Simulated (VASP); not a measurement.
Input of a VASP 6.6.1 run:

The input INCAR:

```
SYSTEM = AlGa3N4
PREC = Accurate
ENCUT = 520
EDIFF = 1E-6
ISMEAR = 0
SIGMA = 0.05
LREAL = .False.
LASPH = .True.
NELM = 80
ALGO = Normal
ISIF = 2
LWAVE = .False.
LCHARG = .True.
GGA = CA
LELF = .True.
LVHAR = .True.
NBANDS = 41
```

KPOINTS

```
Automatic mesh
0
Gamma
  6 6 6
  0 0 0
```

File POSCAR:

```
AlGa3N4
1.0
    4.4716853600      0.0000000000      0.0000000000
    0.0000000000      4.4716853600      0.0000000000
    0.0000000000      0.0000000000      4.4716853600
Al Ga N
1 3 4
Direct
    0.0000000000      0.0000000000      0.0000000000
    0.5000000000      0.5000000000      0.0167721997
    0.5000000000      0.0000000000      0.5000000000
    0.0000000000      0.5000000000      0.5000000000
    0.7557144200      0.7557144200      0.2442855800
    0.7557144200      0.2442855800      0.7557144200
    0.2442855800      0.7557144200      0.7557144200
    0.2442855800      0.2442855800      0.2442855800
```

Potentials or basis: VASP PAW LDA potentials, release 64 (Al, Ga_d, N).

The run is started by

```bash
$ cat potpaw_LDA.64/Al/POTCAR potpaw_LDA.64/Ga_d/POTCAR potpaw_LDA.64/N/POTCAR > POTCAR
$ mpirun -np 1 vasp_std > vasp.out
```

Problem. Predict the band gap on the k mesh.

Solution. 2.31 eV.

Problem. Estimate the pressure.

Solution. -4.7 GPa.

Problem. Predict the largest force.

Solution. 1.269 eV/Å.

Stress tensor (GPa, compression positive):
```
-4.63  0.97  0.00
 0.97 -4.63  0.00
 0.00  0.00 -4.93
```

Caveat: the cell differs from its parent crystal (atom 2 (Ga) moved +0.075 Å along Cartesian [0 0 1]); the cell stands under tension; forces of over 1 eV/Å act on the atoms, so gaps and moduli don't describe the material at rest.

Timing: the LDA single point behind this (8 atoms in its input) took 3.6 min of wall time on one MPI rank of Intel Xeon Platinum 8488C (Sapphire Rapids). The host was shared, so the time is rough.
